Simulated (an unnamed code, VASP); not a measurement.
Given: the input of a run of VASP 6.6.1 on BaF2.

File INCAR:

```
PREC = Accurate
ENCUT = 600
EDIFF = 1E-6
ISMEAR = -1
SIGMA = 0.05
LREAL = False
LASPH = True
NELM = 120
ALGO = Normal
ISIF = 2
LWAVE = False
LCHARG = False
GGA = PE
NBANDS = 19
GGA_COMPAT = False
```

KPOINTS

```
Automatic mesh
0
Gamma
  8 8 8
```

Contents of POSCAR:

```
BaF2
1.0
    0.0000000000      3.1205807308      3.1205807308
    3.1205807308      0.0000000000      3.1205807308
    3.1205807308      3.1205807308      0.0000000000
Ba F
1 2
Direct
    0.0000000000      0.0000000000      0.0000000000
    0.7500000000      0.7500000000      0.7500000000
    0.2500000000      0.2500000000      0.2500000000
```

Potentials or basis: VASP PAW PBE potentials, release 64 (Ba_sv, F).

Run with:

```console
$ cat potpaw_PBE.64/Ba_sv/POTCAR potpaw_PBE.64/F/POTCAR > POTCAR
$ mpirun -np 1 vasp_std > vasp.out
```

Task: Translate it to the unnamed code. Potentials there: all-electron LAPW, scalar-relativistic.

Result: As run (the cutoff follows the program's own potentials):

Contents of input.yaml:

```yaml
crystal:
  lattice:
    - [0.0, 3.1205807308, 3.1205807308]
    - [3.1205807308, 0.0, 3.1205807308]
    - [3.1205807308, 3.1205807308, 0.0]
  atoms:
    - { symbol: Ba, position: [0.0, 0.0, 0.0] }
    - { symbol: F, position: [0.75, 0.75, 0.75] }
    - { symbol: F, position: [0.25, 0.25, 0.25] }
kpoints:
  mp_grid: { grid: [8, 8, 8] }
scf:
  occupations: { method: fermi_dirac, width: 0.05 }
hamiltonian:
  xc: pbe
  pseudopotentials: { kind: all_electron, lapw: { basis_error: 0.001 } }
output:
  forces: true
  stress: true
  eigenvalues: true
```

Potentials or basis: all-electron LAPW, scalar-relativistic.

The run is started by

```bash
$ dft run input.yaml --threads 2 --pin off --max-ram 6144MiB --backend cpu --events-out ev --progress --plain --runs-dir out
```

Both were run:

|  | VASP | unnamed code | unnamed code less VASP |
| --- | --- | --- | --- |
| gap on the k mesh at the Fermi level (eV) | 6.68 | 6.74 | +0.059 |
| least direct gap on the mesh (eV) | 6.75 | 6.82 | +0.076 |
| pressure (GPa) | 1.0 | 0.1 | -0.90 |

The unnamed code ran all-electron here, and VASP with PAW potentials.

Neither program's run includes spin-orbit coupling.

How long it took:

|  | VASP | unnamed code |
| --- | --- | --- |
| wall time | not given | 5.1 s |
| run on | 1 core | 2 threads |
| processor | Intel Xeon Platinum 8259CL (Skylake/Cascade Lake) | Arm Neoverse V1 |
| launch command | `mpirun -np 1 vasp_std > vasp.out` | `dft run input.yaml --threads 2 --pin off --max-ram 6144MiB --backend cpu --events-out ev --progress --plain --runs-dir out` |

Each run was timed once on a shared host, so it is rough. A run may also have computed things that aren't shown. The unnamed code was a development build. These times show the scale of the cost.
